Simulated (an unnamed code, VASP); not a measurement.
One calculation of TiO, two programs

File INCAR:

```
PREC = Accurate ; ENCUT = 600
EDIFF = 1E-6 ; ISMEAR = -1
SIGMA = 0.1 ; LREAL = F
LASPH = T ; NELM = 200
ALGO = Normal ; ISIF = 2
LWAVE = F ; LCHARG = F
ISPIN = 2 ; MAGMOM = 2 -2 -2 2 0 0 0 0
LORBIT = 11 ; LMAXMIX = 4
GGA = PE ; NBANDS = 50
GGA_COMPAT = F
```

The input KPOINTS:

```
regular mesh
0
Gamma
  1 1 1
```

File POSCAR:

```
TiO
1.0
    5.3348003182      0.0000000000      0.0000000000
    0.0000000000      5.3348003182      0.0000000000
    0.0000000000      0.0000000000      2.6674001591
Ti O
4 4
Direct
   -0.0038039220      0.0072549020      0.0152549020
   -0.0018431370      0.4926666670      0.0187058820
    0.4913333330      0.0017647060      0.0161960780
    0.4958823530      0.4937647060      0.0177647060
    0.2465882350      0.2453333330      0.5230196080
    0.2598431370      0.7509803920      0.5273333330
    0.7513725490      0.2555294120      0.5233333330
    0.7461960780      0.7514509800      0.5123529410
```

Input for the unnamed code:

```yaml
crystal:
  lattice:
    - [5.3348003182, 0.0, 0.0]
    - [0.0, 5.3348003182, 0.0]
    - [0.0, 0.0, 2.6674001591]
  atoms:
    - { symbol: Ti, position: [-0.003803922, 0.007254902, 0.015254902], spin: 2 }
    - { symbol: O, position: [0.246588235, 0.245333333, 0.523019608] }
    - { symbol: Ti, position: [-0.001843137, 0.492666667, 0.018705882], spin: -2 }
    - { symbol: O, position: [0.259843137, 0.750980392, 0.527333333] }
    - { symbol: Ti, position: [0.491333333, 0.001764706, 0.016196078], spin: -2 }
    - { symbol: O, position: [0.751372549, 0.255529412, 0.523333333] }
    - { symbol: Ti, position: [0.495882353, 0.493764706, 0.017764706], spin: 2 }
    - { symbol: O, position: [0.746196078, 0.75145098, 0.512352941] }
hamiltonian:
  xc: pbe
  pseudopotentials: { kind: paw }
kpoints:
  mp_grid: { grid: [1, 1, 1], shift: [0, 0, 0] }
magnetization:
  spin_polarized: true
scf:
  occupations: { method: fermi_dirac }
  lower_state_search: full
```

Alike in both runs: task single point; functional PBE; k mesh 1 × 1 × 1; collinear spin.

|  | VASP | unnamed code |
| --- | --- | --- |
| version | VASP 6.6.1 | unnamed-code development build ahead of 0.2.0 |
| potentials or method | VASP PAW PBE potentials, release 64 (Ti_sv, O) | PAW (an earlier, plane waves, scalar-relativistic |
| plane-wave cutoff (eV) | 600 | 930 |
| occupations | fermi-dirac, width 0.1 eV | fermi-dirac |

|  | VASP | unnamed code | unnamed code less VASP |
| --- | --- | --- | --- |
| net moment per atom (μB) | 0.15 | 0.00 | -0.144 |
| size of the moment on the site where the two differ most (μB) | 0.13 | 0.30 | +0.166 |

The net moments are unlike, so the other rows may belong to different states. Site moments also hang on the region over which each program counts them. The unnamed code's warnings: seeded moment not kept.

The k mesh is coarse, so the values compare programs but aren't converged.
